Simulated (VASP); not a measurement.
# Ti2O (Pn-3m) in VASP: a series of runs

Ti2O is run at these levels: PBE; tasks: single point, relaxation of cell and atoms.

Everything below comes from runs of VASP 6.6.1. Logs are shortened: lines on timing, memory, paths and dates and some standing lists are left out, and cuts for length are marked.

## Step 1: The cell of the first run

The structure is cubic, space group Pn-3m (No. 224). Conventional cell: a = 4.490 Å, b = 4.490 Å, c = 4.490 Å, α = 90.00°, β = 90.00°, γ = 90.00°. Within 2.6 Å of Ti (site symmetry -3m) lie 2 O at 1.94 Å. O (site symmetry -43m) has 4 Ti at 1.94 Å within 2.6 Å.

## Step 2: Single point, PBE, collinear spin

Input file INCAR:

```
SYSTEM = Ti2O
ALGO = Normal
EDIFF = 1E-7
ENCUT = 520
GGA = PE
ISIF = 2
ISMEAR = 0
ISPIN = 2
LASPH = .TRUE.
LCHARG = .FALSE.
LMAXMIX = 4
LORBIT = 11
LREAL = .FALSE.
LWAVE = .FALSE.
MAGMOM = 0.13 0.13 0.13 0.13 0 0
NBANDS = 43
NELM = 150
PREC = Accurate
SIGMA = 0.1
```

Input file KPOINTS:

```
k-points
0
G
  4 4 4
  0 0 0
```

Input file POSCAR:

```
Ti2O
1.0
    4.4901687393      0.0000000000      0.0000000000
    0.0000000000      4.4901687393      0.0000000000
    0.0000000000      0.0000000000      4.4901687393
Ti O
4 2
Direct
    0.2500000000      0.2500000000      0.2500000000
    0.2500000000      0.7500000000      0.7500000000
    0.7500000000      0.7500000000      0.2500000000
    0.7500000000      0.2500000000      0.7500000000
    0.0000000000      0.0000000000      0.0000000000
    0.5000000000      0.5000000000      0.5000000000
```

Potentials or basis: VASP PAW PBE potentials, release 64 (Ti_sv, O).

Launch:

```
$ cat potpaw_PBE.64/Ti_sv/POTCAR potpaw_PBE.64/O/POTCAR > POTCAR
$ mpirun -np 1 vasp_std > vasp.out
```

OUTCAR:

```text
SYSTEM = Ti2O
   EDIFF = 1E-7
   ENCUT = 520
   GGA = PE
   ISIF = 2
   ISMEAR = 0
   ISPIN = 2
   LASPH = .TRUE.
   LORBIT = 11
   LREAL = .FALSE.
   NELM = 150
   PREC = Accurate

 ion  position               nearest neighbor table
   1  0.250  0.250  0.250-   5 1.94   6 1.94
   2  0.250  0.750  0.750-   5 1.94   6 1.94
   3  0.750  0.750  0.250-   5 1.94   6 1.94
   4  0.750  0.250  0.750-   5 1.94   6 1.94
   5  0.000  0.000  0.000-   1 1.94   2 1.94   3 1.94   4 1.94
   6  0.500  0.500  0.500-   1 1.94   2 1.94   3 1.94   4 1.94

  LATTYP: Found a simple cubic cell.
 ALAT       =     4.4901687393

  Lattice vectors:

 A1 = (   4.4901687393,   0.0000000000,   0.0000000000)
 A2 = (   0.0000000000,   4.4901687393,   0.0000000000)
 A3 = (   0.0000000000,   0.0000000000,   4.4901687393)

Analysis of symmetry for initial positions (statically):
=====================================================================
 Subroutine PRICEL returns:
 Original cell was already a primitive cell.

 Routine SETGRP: Setting up the symmetry group for a
 simple cubic supercell.

 Subroutine GETGRP returns: Found 48 space group operations
 (whereof 24 operations were pure point group operations)
 out of a pool of 48 trial point group operations.

The static configuration has the point symmetry T_d .
 The point group associated with its full space group is O_h .

Analysis of symmetry for dynamics (positions and initial velocities):
=====================================================================
 Subroutine PRICEL returns:
 Original cell was already a primitive cell.

 Routine SETGRP: Setting up the symmetry group for a
 simple cubic supercell.

 Subroutine GETGRP returns: Found 48 space group operations
 (whereof 24 operations were pure point group operations)
 out of a pool of 48 trial point group operations.

The dynamic configuration has the point symmetry T_d .
 The point group associated with its full space group is O_h .

Analysis of structural, dynamic, and magnetic symmetry:
=====================================================================
 Subroutine PRICEL returns:
 Original cell was already a primitive cell.

 Routine SETGRP: Setting up the symmetry group for a
 simple cubic supercell.

 Subroutine GETGRP returns: Found 48 space group operations
 (whereof 24 operations were pure point group operations)
 out of a pool of 48 trial point group operations.

The overall configuration has the point symmetry T_d .
 The point group associated with its full space group is O_h .

 Subroutine INISYM returns: Found 48 space group operations
 (whereof 24 operations are pure point group operations),
 and found     1 'primitive' translations

----------------------------------------------------------------------------------------

                                     Primitive cell

  volume of cell :      90.5291

  direct lattice vectors                    reciprocal lattice vectors
     4.490168739  0.000000000  0.000000000     0.222708780  0.000000000  0.000000000
     0.000000000  4.490168739  0.000000000     0.000000000  0.222708780  0.000000000
     0.000000000  0.000000000  4.490168739     0.000000000  0.000000000  0.222708780

  length of vectors
     4.490168739  4.490168739  4.490168739     0.222708780  0.222708780  0.222708780

  position of ions in fractional coordinates (direct lattice)
     0.250000000  0.250000000  0.250000000
     0.250000000  0.750000000  0.750000000
     0.750000000  0.750000000  0.250000000
     0.750000000  0.250000000  0.750000000
     0.000000000  0.000000000  0.000000000
     0.500000000  0.500000000  0.500000000

  ion indices of the primitive-cell ions
   primitive index   ion index
                 1           1
                 2           2
                 3           3
                 4           4
                 5           5
                 6           6

----------------------------------------------------------------------------------------

 KPOINTS: k-points

Automatic generation of k-mesh.
 Grid dimensions read from file:
 generate k-points for:    4    4    4

 Generating k-lattice:

  Cartesian coordinates                     Fractional coordinates (reciprocal lattice)
     0.055677195  0.000000000  0.000000000     0.250000000  0.000000000  0.000000000
     0.000000000  0.055677195  0.000000000     0.000000000  0.250000000  0.000000000
     0.000000000  0.000000000  0.055677195     0.000000000  0.000000000  0.250000000

  Length of vectors
     0.055677195  0.055677195  0.055677195

  Shift w.r.t. Gamma in fractional coordinates (k-lattice)
     0.000000000  0.000000000  0.000000000

 Subroutine IBZKPT returns following result:
 ===========================================

 Found     10 irreducible k-points:

 Following reciprocal coordinates:
            Coordinates               Weight
  0.000000  0.000000  0.000000      1.000000
  0.250000  0.000000  0.000000      6.000000
  0.500000  0.000000  0.000000      3.000000
  0.250000  0.250000  0.000000     12.000000
  0.500000  0.250000  0.000000     12.000000
  0.500000  0.500000  0.000000      3.000000
  0.250000  0.250000  0.250000      8.000000
  0.500000  0.250000  0.250000     12.000000
  0.500000  0.500000  0.250000      6.000000
  0.500000  0.500000  0.500000      1.000000
   k-points           NKPTS =     10   k-points in BZ     NKDIM =     10   number of bands    NBANDS=     43
   number of dos      NEDOS =    301   number of ions     NIONS =      6
   total plane-waves  NPLWV =  46656
   dimension x,y,z NGX =    36 NGY =   36 NGZ =   36
   dimension x,y,z NGXF=    72 NGYF=   72 NGZF=   72
   ions per type =               4   2
   NGX,Y,Z   is equivalent  to a cutoff of  13.33, 13.33, 13.33 a.u.
   NGXF,Y,Z  is equivalent  to a cutoff of  26.66, 26.66, 26.66 a.u.
 SYSTEM =  Ti2O
   PREC   = accura    normal or accurate (medium, high low for compatibility)
   ISTART =      0    job   : 0-new  1-cont  2-samecut
   ICHARG =      2    charge: 1-file 2-atom 10-const
   ISPIN  =      2    spin polarized calculation?
   LNONCOLLINEAR =      F non collinear calculations
   LSORBIT =      F    spin-orbit coupling
   LASPH  =      T    aspherical Exc in radial PAW
   ENCUT  =  520.0 eV  38.22 Ry    6.18 a.u.   8.35  8.35  8.35*2*pi/ulx,y,z
   NELM   =    150;   NELMIN=  2; NELMDL= -5     # of ELM steps
   EDIFF  = 0.1E-06   stopping-criterion for ELM
   LREAL  =      F    real-space projection
   EDIFFG = 0.1E-05   stopping-criterion for IOM
   NSW    =      0    number of steps for IOM
   IBRION =     -1    ionic relax: 0-MD 1-quasi-New 2-CG
   NFREE  =      0    steps in history (QN), initial steepest desc. (CG)
   ISIF   =      2    stress and relaxation
   ISYM   =      2    0-nonsym 1-usesym 2-fastsym
   POTIM  = 0.5000    time-step for ionic-motion
   TEBEG  =    0.0;   TEEND  =   0.0 temperature during run
   PSTRESS=    0.0 pullay stress
   NELECT =      60.0000    total number of electrons
   NUPDOWN=      -1.0000    fix difference up-down
   EMIN   =  10.00;   EMAX   =-10.00  energy-range for DOS
   EFERMI =   0.00;   METHOD = LEGACY
   ISMEAR =     0;   SIGMA  =   0.10  broadening in eV -4-tet -1-fermi 0-gaus
   EFERMI_NEDOS =   21; number of points for ismear=-14 and -15
   IALGO  =     38    algorithm
   IMIX   =      4    mixing-type and parameters
     AMIX     =   0.40;   BMIX     =  1.00
     AMIX_MAG =   1.60;   BMIX_MAG =  1.00
  volume/ion in A,a.u.               =      15.09       101.82
  Fermi-wavevector in a.u.,A,eV,Ry     =   1.427346  2.697293 27.719374  2.037317
  Thomas-Fermi vector in A             =   2.547525
   LORBIT       =     11    0 simple, 1 ext, 2 COOP (PROOUT), +10 PAW based schemes
   GGA     = PE    functional components
   LHFCALC =     F    Hartree Fock is set to
   AEXX    =    0.0000 exact exchange contribution
   IVDW    =     0    specifies the selected vdW correction
   LEPSILON=     F    determine dielectric tensor
   LRPA    =     F    only Hartree local field effects (RPA)
 spin polarized calculation
 Gauss-broadening in eV      SIGMA  =   0.10
  energy-cutoff  :      520.00
  volume of cell :       90.53
 maximum number of plane-waves:      2469
 NGX is ok and might be reduce to    36
   NGX = 17   NGY = 17   NGZ = 17

 number of electron      59.9999974 magnetization       1.4293716

 Free energy of the ion-electron system (eV)
  ---------------------------------------------------
  ext. energy  EPLUGINS =         0.00000000
  ---------------------------------------------------
  free energy    TOTEN  =       -50.05181507 eV

  energy without entropy =      -50.01208527  energy(sigma->0) =      -50.03195017

 E-fermi :   7.3969     XC(G=0): -11.0581

 val. band max:        7.3902202982   @ k =   0.5000   0.5000   0.5000
 cond. band min:       7.4062026295   @ k =   0.5000   0.0000   0.0000
 fundamental gap:      0.0159823313
 Fermi energy:         7.3968787133

 spin component 1

 k-point     1 :       0.0000    0.0000    0.0000
  band No.  band energies     occupation
      1     -50.0118      1.00000
      2     -49.9483      1.00000
      3     -49.9483      1.00000
      4     -49.9483      1.00000
      5     -26.8405      1.00000
      6     -26.3546      1.00000
[... 34 lines left out ...]
     41       9.8713      0.00000
     42       9.8713      0.00000

 k-point     2 :       0.2500    0.0000    0.0000
  band No.  band energies     occupation
      1     -50.0025      1.00000
      2     -49.9576      1.00000
      3     -49.9482      1.00000
      4     -49.9482      1.00000
      5     -26.7714      1.00000
      6     -26.4264      1.00000
[... 349 lines left out ...]
     41       9.8291      0.00000
     42       9.8291      0.00000

 k-point    10 :       0.5000    0.5000    0.5000
  band No.  band energies     occupation
      1     -49.9717      1.00000
      2     -49.9614      1.00000
      3     -49.9614      1.00000
      4     -49.9614      1.00000
      5     -26.8593      1.00000
      6     -26.4141      1.00000
[... 34 lines left out ...]
     41       9.6039      0.00000
     42       9.6632      0.00000
 Fermi energy:         7.3968787133

 spin component 2

 k-point     1 :       0.0000    0.0000    0.0000
  band No.  band energies     occupation
      1     -49.7835      1.00000
      2     -49.7197      1.00000
      3     -49.7197      1.00000
      4     -49.7197      1.00000
      5     -26.7510      1.00000
      6     -26.2544      1.00000
[... 34 lines left out ...]
     41      10.1406      0.00000
     42      10.1406      0.00000

 k-point     2 :       0.2500    0.0000    0.0000
  band No.  band energies     occupation
      1     -49.7742      1.00000
      2     -49.7290      1.00000
      3     -49.7196      1.00000
      4     -49.7196      1.00000
      5     -26.6813      1.00000
      6     -26.3297      1.00000
[... 349 lines left out ...]
     41       9.9927      0.00000
     42       9.9927      0.00000

 k-point    10 :       0.5000    0.5000    0.5000
  band No.  band energies     occupation
      1     -49.7438      1.00000
      2     -49.7326      1.00000
      3     -49.7326      1.00000
      4     -49.7326      1.00000
      5     -26.7692      1.00000
      6     -26.2754      1.00000
[... 34 lines left out ...]
     41       9.7551      0.00000
     42      10.0065      0.00000
 [bands above 42 left out]

------------------------ aborting loop because EDIFF is reached ----------------------------------------

  FORCE on cell =-STRESS in cart. coord.  units (eV):
  Direction    XX          YY          ZZ          XY          YZ          ZX
  --------------------------------------------------------------------------------------
  -------------------------------------------------------------------------------------
  Total        0.2213907      0.2213907      0.2213907     -0.0000000     -0.0000000     -0.0000000
  in kB        3.9181586      3.9181586      3.9181586     -0.0000000     -0.0000000     -0.0000000
  external PRESSURE =       3.9181586 kB  Pullay stress =       0.0000000 kB

 VOLUME and BASIS-vectors are now :
 -----------------------------------------------------------------------------
  energy-cutoff  :      520.00
  volume of cell :       90.53
      direct lattice vectors                 reciprocal lattice vectors
     4.490168739  0.000000000  0.000000000     0.222708780  0.000000000  0.000000000
     0.000000000  4.490168739  0.000000000     0.000000000  0.222708780  0.000000000
     0.000000000  0.000000000  4.490168739     0.000000000  0.000000000  0.222708780

 POSITION                                       TOTAL-FORCE (eV/Angst)
 -----------------------------------------------------------------------------------
      1.12254      1.12254      1.12254         0.000000      0.000000      0.000000
      1.12254      3.36763      3.36763         0.000000      0.000000      0.000000
      3.36763      3.36763      1.12254        -0.000000      0.000000     -0.000000
      3.36763      1.12254      3.36763        -0.000000     -0.000000     -0.000000
      0.00000      0.00000      0.00000         0.000000     -0.000000      0.000000
      2.24508      2.24508      2.24508         0.000000     -0.000000      0.000000
 -----------------------------------------------------------------------------------
    total drift:                                0.000000      0.000000      0.000000

  FREE ENERGIE OF THE ION-ELECTRON SYSTEM (eV)
  ---------------------------------------------------
  free  energy   TOTEN  =       -50.0518150673 eV

  energy  without entropy=      -50.0120852712  energy(sigma->0) =      -50.03195017

 total charge

# of ion       s       p       d       tot
------------------------------------------
    1        2.197   6.137   1.894  10.228
    2        2.197   6.137   1.894  10.228
    3        2.197   6.137   1.894  10.228
    4        2.197   6.137   1.894  10.228
    5        1.578   3.553   0.000   5.131
    6        1.578   3.553   0.000   5.131
--------------------------------------------------
tot         11.944  31.653   7.576  51.173

 magnetization (x)

# of ion       s       p       d       tot
------------------------------------------
    1        0.003   0.010   0.230   0.243
    2        0.003   0.010   0.230   0.243
    3        0.003   0.010   0.230   0.243
    4        0.003   0.010   0.230   0.243
    5        0.000   0.009   0.000   0.010
    6        0.000   0.009   0.000   0.010
--------------------------------------------------
tot          0.011   0.058   0.922   0.991
```

Run time: 93 s. Hardware: 1 thread of Intel Xeon Platinum 8488C (Sapphire Rapids), shared host; peak memory 0.25 GiB.

What came out:

| Item | Value |
| --- | --- |
| Free energy | -50.0518 eV |
| Pressure | 0.4 GPa |
| Net moment | 1.43 μB per cell |
| Site moments | Ti +0.24; O +0.01 μB |
| Valence electrons inside the program's atomic spheres | Ti 10.23; O 5.13 |

Caveat: a moment this small can come from the mesh or the smearing.

## Step 3: Relaxation of cell and atoms, PBE, collinear spin

This run uses another cell than the first one, of 13.24 Å³/atom.

Input file INCAR:

```
SYSTEM = Ti2O
  PREC = Accurate
  ENCUT = 600
  EDIFF = 1E-6
  ISMEAR = 0
  SIGMA = 0.1
  LREAL = .False.
  LASPH = .True.
  NELM = 150
  ALGO = Normal
  ISIF = 3
  LWAVE = .False.
  LCHARG = .False.
  ISPIN = 2
  MAGMOM = 0.13 0.13 0.13 0.13 0 0
  LORBIT = 11
  LMAXMIX = 4
  GGA = PE
  IBRION = 2
  NSW = 90
  EDIFFG = -0.04
```

Input file KPOINTS:

```
regular mesh
0
Gamma
  4 4 4
  0 0 0
```

POSCAR, as its differences from that of step 2:

```diff
@@ -2,5 +2,5 @@
 1.0
-    4.4901687393      0.0000000000      0.0000000000
-    0.0000000000      4.4901687393      0.0000000000
-    0.0000000000      0.0000000000      4.4901687393
+    4.2985092713      0.0000000000      0.0000000000
+    0.0000000000      4.2985092713      0.0000000000
+    0.0000000000      0.0000000000      4.2985092713
 Ti O
```

Potentials or basis: VASP PAW PBE potentials, release 64 (Ti_sv, O).

Launch:

```
$ cat potpaw_PBE.64/Ti_sv/POTCAR potpaw_PBE.64/O/POTCAR > POTCAR
$ mpirun -np 1 vasp_std > vasp.out
```

Run time: 4.5 min. Hardware: 1 thread of Intel Xeon Platinum 8488C (Sapphire Rapids), shared host; peak memory 0.26 GiB.

It converged, with:

* Free energy: -50.0442 eV
* Relaxed volume: 15.14 Å³/atom
* Relaxed cell: a = 4.495 Å, b = 4.495 Å, c = 4.495 Å, α = 90.00°, β = 90.00°, γ = 90.00°
* Space group after relaxing (to 0.1 Å): Pn-3m (No. 224)
* Energy gained by relaxing: 129.0 meV/atom
* Ionic steps: 4
* Pressure after relaxing: -0.1 GPa
* Net moment: 1.45 μB per cell
* Site moments: Ti +0.25; O +0.01 μB
* Valence electrons inside the program's atomic spheres: Ti 10.22; O 5.13

The path:
| step | energy change (eV) | largest force (eV/Å) | pressure (GPa) | volume (Å³) |
| --- | --- | --- | --- | --- |
| 1 | 0.0000 | 0.0000 | 24.52 | 79.42 |
| 2 | -0.0199 | 0.0000 | -14.85 | 105.06 |
| 3 | -0.7735 | 0.0000 | -0.45 | 91.06 |
| 4 | -0.7739 | 0.0000 | -0.09 | 90.82 |

Final structure:
```
Ti O
1.0
     4.49489    0.00000    0.00000
     0.00000    4.49489    0.00000
     0.00000    0.00000    4.49489
Ti O
4 2
Direct
  0.25000 0.25000 0.25000
  0.25000 0.75000 0.75000
  0.75000 0.75000 0.25000
  0.75000 0.25000 0.75000
  0.00000 0.00000 0.00000
  0.50000 0.50000 0.50000
```

Levels at points of the mesh, in eV from the Fermi level:
Spin up:
| k point | band 28 | band 29 | band 30 | band 31 | band 32 | band 33 |
| --- | --- | --- | --- | --- | --- | --- |
| (0.00, 0.00, 0.00) | -1.41 | -1.41 | -1.41 | 1.32 | 1.32 | 1.33 |
| (0.50, 0.00, 0.00) | -0.77 | -0.25 | -0.25 | -0.10 | -0.10 | 0.78 |
| (0.50, 0.50, 0.00) | -1.46 | -0.06 | -0.06 | -0.01 | -0.01 | 0.77 |
| (0.50, 0.50, 0.50) | -0.01 | -0.01 | 0.26 | 0.26 | 0.26 | 1.54 |
Spin down:
| k point | band 27 | band 28 | band 29 | band 30 | band 31 | band 32 |
| --- | --- | --- | --- | --- | --- | --- |
| (0.00, 0.00, 0.00) | -1.40 | -1.10 | -1.10 | -1.10 | 1.57 | 1.63 |
| (0.50, 0.00, 0.00) | -0.56 | -0.56 | 0.01 | 0.01 | 0.23 | 0.23 |
| (0.50, 0.50, 0.00) | -1.21 | -1.21 | 0.24 | 0.24 | 0.34 | 0.34 |
| (0.50, 0.50, 0.50) | -1.89 | 0.16 | 0.16 | 0.63 | 0.63 | 0.63 |

Caveat: the k points lie up to 0.35 Å⁻¹ apart in the final cell; a moment this small can come from the mesh or the smearing.
